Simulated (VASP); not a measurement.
Crystal: P.

```
P
1.0
     1.64774   -5.46504    0.00000
     1.64774    5.46504    0.00000
     0.00000    0.00000    4.54364
P
4
Direct
  0.90414 0.09586 0.58882
  0.09586 0.90414 0.41118
  0.59586 0.40414 0.08882
  0.40414 0.59586 0.91118
```

Base run:

* Program: VASP 6.6.1
* Functional: PBE
* Dispersion: D4
* Potentials or basis: VASP PAW PBE potentials, release 64 (P)
* Cutoff: 520 eV
* k mesh: 8 × 8 × 6
* Occupations: fermi-dirac, width 0.05 eV
* Spin: no spin polarisation

Its results: band gap on the k mesh 0.11 eV; pressure -1.1 GPa; largest force 0.300 eV/Å.

Task: The run is repeated on the same cell with these changes: dispersion from D4 to none; k mesh from 8 × 8 × 6 to 3 × 3 × 2. What comes out?

Result: Band gap on the k mesh 0.67 eV (least direct gap 0.87 eV); pressure 2.1 GPa; largest force 0.347 eV/Å.

Several settings changed at once.

Caveats: some runs use coarse meshes.

A k mesh can miss the band edges.

Wall-clock times with 4 atoms in the input: PBE single point, 13 s; PBE+D4 single point, 1.8 min. They ran on one MPI rank of Intel Xeon Platinum 8375C (Ice Lake). Launch command: `mpirun -np 1 vasp_std > vasp.out`. This isn't a like-for-like benchmark. The hosts were shared with other jobs, which can slow a run.
